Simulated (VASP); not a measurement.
# BN (P1) in VASP: further runs, part 2 of 2

VASP 6.6.1. The steps go on from the part before.

### Step 3. Single point, r2SCAN

POSCAR

```
BN
1.0
    3.6444308639      0.0181063238     -0.0129478976
   -0.0181063238     -3.5833194123     -0.0427755683
    0.0129478976     -0.0427755683     -3.6011322565
B N
4 4
Direct
   -0.0025513915      0.0010318686      0.0032424440
    0.5054528565      0.5026515159      0.0008359226
    0.5032802948     -0.0007318217      0.5022242796
    0.0010166058      0.4980590832      0.4989163641
    0.7481973466      0.7486959897      0.7476760998
    0.2496975563      0.2479610430      0.7468038966
    0.2465070388      0.7500133621      0.2483282014
    0.7483996928      0.2523189593      0.2519727919
```

INCAR.step1

```
SYSTEM = BN
PREC     = Accurate       ! precision mode
ENCUT    = 660            ! plane-wave cutoff, eV
ISMEAR   = 0              ! smearing method
SIGMA    = 0.05           ! smearing width, eV
LREAL    = .False.        ! projectors in reciprocal space
LASPH    = .True.         ! aspherical terms in the spheres
NELM     = 120            ! most SCF steps
NBANDS   = 26             ! bands
GGA      = PE             ! functional
ALGO     = Normal         ! electronic algorithm
EDIFF    = 1E-5           ! SCF threshold, eV
LWAVE    = .True.         ! write WAVECAR
LCHARG   = .False.        ! write CHGCAR
GGA_COMPAT= .False.
```

INCAR.step2

```
SYSTEM = BN
PREC     = Accurate       ! precision mode
ENCUT    = 660            ! plane-wave cutoff, eV
EDIFF    = 1E-6           ! SCF threshold, eV
ISMEAR   = 0              ! smearing method
SIGMA    = 0.05           ! smearing width, eV
LREAL    = .False.        ! projectors in reciprocal space
LASPH    = .True.         ! aspherical terms in the spheres
NELM     = 120            ! most SCF steps
ALGO     = Normal         ! electronic algorithm
ISIF     = 2              ! what is computed and relaxed
LWAVE    = .False.        ! write WAVECAR
LCHARG   = .True.         ! write CHGCAR
METAGGA  = R2SCAN         ! meta-GGA
LMIXTAU  = .True.       
LELF     = .True.         ! ELF
LVHAR    = .True.       
NBANDS   = 26             ! bands
ISTART   = 1            
GGA_COMPAT= .False.
```

KPOINTS

```
Automatic mesh
0
Gamma
  6 6 6
  0 0 0
```

Potentials or basis: VASP PAW PBE potentials, release 64 (B, N).

Started as:

```bash
cat potpaw_PBE.64/B/POTCAR potpaw_PBE.64/N/POTCAR > POTCAR
cp INCAR.step1 INCAR
mpirun -np 1 vasp_std > vasp.out
cp INCAR.step2 INCAR
mpirun -np 1 vasp_std > vasp.out
```

OUTCAR:

```text
SYSTEM = BN
   PREC = Accurate
   ENCUT = 660
   EDIFF = 1E-6
   ISMEAR = 0
   LREAL = .False.
   LASPH = .True.
   NELM = 120
   ISIF = 2
   METAGGA = R2SCAN
   ISTART = 1

 ion  position               nearest neighbor table
   1  0.997  0.001  0.003-   7 1.55   6 1.55   8 1.57   5 1.59
   2  0.505  0.503  0.001-   5 1.53   8 1.55   7 1.59   6 1.60
   3  0.503  0.999  0.502-   8 1.54   5 1.54   6 1.57   7 1.59
   4  0.001  0.498  0.499-   7 1.54   6 1.55   8 1.56   5 1.58
   5  0.748  0.749  0.748-   2 1.53   3 1.54   4 1.58   1 1.59
   6  0.250  0.248  0.747-   4 1.55   1 1.55   3 1.57   2 1.60
   7  0.247  0.750  0.248-   4 1.54   1 1.55   2 1.59   3 1.59
   8  0.748  0.252  0.252-   3 1.54   2 1.55   4 1.56   1 1.57
[... 914 lines left out ...]
  in kB      -46.1827965     67.3141628     36.1386881    -48.5447719   -115.2702798     32.5313882
  external PRESSURE =      19.0900182 kB  Pullay stress =       0.0000000 kB

 VOLUME and BASIS-vectors are now :
 -----------------------------------------------------------------------------
  energy-cutoff  :      660.00
  volume of cell :       47.02
      direct lattice vectors                 reciprocal lattice vectors
     3.644430864  0.018106324 -0.012947898     0.274401779 -0.001398514  0.001003226
    -0.018106324 -3.583319412 -0.042775568     0.001398514 -0.279117556  0.003320489
     0.012947898 -0.042775568 -3.601132257    -0.001003226  0.003320489 -0.277733489

 POSITION                                       TOTAL-FORCE (eV/Angst)
 -----------------------------------------------------------------------------------
      3.63516      0.01422     -0.02464         0.304678      0.052046      0.469421
      1.83300     -1.79204     -0.03106        -0.961069      0.301863      0.179038
      1.82258     -3.59307     -1.85784        -0.734731     -0.024886      0.242408
      0.00115     -1.80603     -1.81798         0.046186     -0.127482     -0.125773
      2.72288     -2.70125     -2.73419         0.432458     -0.209272     -0.356471
      0.91519     -0.91595     -2.70318         0.119382     -0.201030     -0.567562
      0.88801     -2.69370     -0.92954         0.541405     -0.062940     -0.117713
      2.72618     -0.90137     -0.92787         0.251691      0.271700      0.276651
 -----------------------------------------------------------------------------------
    total drift:                                0.000104      0.000011      0.000333

  FREE ENERGIE OF THE ION-ELECTRON SYSTEM (eV)
  ---------------------------------------------------
  free  energy   TOTEN  =       -76.5974437095 eV

  energy  without entropy=      -76.5974437095  energy(sigma->0) =      -76.59744371
```

OSZICAR.step1:

```text
N       E                     dE             d eps       ncg     rms          rms(c)
DAV:   1     0.141831997917E+03    0.14183E+03   -0.19834E+04  5824   0.148E+03
DAV:   2    -0.652745533064E+02   -0.20711E+03   -0.19521E+03  7630   0.349E+02
DAV:   3    -0.735752512567E+02   -0.83007E+01   -0.82425E+01  7890   0.651E+01
DAV:   4    -0.736430232017E+02   -0.67772E-01   -0.67659E-01  7526   0.628E+00
DAV:   5    -0.736438933894E+02   -0.87019E-03   -0.86964E-03  7778   0.691E-01    0.134E+01
DAV:   6    -0.700515319122E+02    0.35924E+01   -0.84175E+00  7578   0.186E+01    0.633E+00
DAV:   7    -0.697792366921E+02    0.27230E+00   -0.59691E-01  7596   0.553E+00    0.389E+00
DAV:   8    -0.697211609774E+02    0.58076E-01   -0.14781E-01  6818   0.246E+00    0.396E-01
DAV:   9    -0.697173777288E+02    0.37832E-02   -0.85762E-03  7606   0.794E-01    0.197E-01
DAV:  10    -0.697179659995E+02   -0.58827E-03   -0.10930E-03  7156   0.217E-01    0.504E-02
DAV:  11    -0.697179525312E+02    0.13468E-04   -0.17050E-04  7694   0.838E-02    0.164E-02
DAV:  12    -0.697179572393E+02   -0.47081E-05   -0.94836E-06  5022   0.235E-02
   1 F= -.69717957E+02 E0= -.69717957E+02  d E =-.833288E-18
```

Run time: 7.6 min. Hardware: 1 thread of Oxide Virtual Turin-like, shared host; peak memory 0.23 GiB.

What came out:

```
Free energy            : -76.5974 eV
Pressure               : 1.9 GPa
Largest force          : 1.023 eV/Å
Band gap on the k mesh : 4.57 eV
```

Forces in eV/Å, atoms in the order of the input:
```
B    0.305  0.052  0.469
B   -0.961  0.302  0.179
B   -0.735 -0.025  0.242
B    0.046 -0.127 -0.126
N    0.432 -0.209 -0.356
N    0.119 -0.201 -0.568
N    0.541 -0.063 -0.118
N    0.252  0.272  0.277
```

Stress tensor (GPa, compression positive):
```
 -4.62  -4.85   3.25
 -4.85   6.73 -11.53
  3.25 -11.53   3.61
```

Caveat: the stress differs along the axes, from -5 to 7 GPa; the PAW data sets were made with another functional, which shifts forces and pressure a little. A k mesh can miss the band edges.
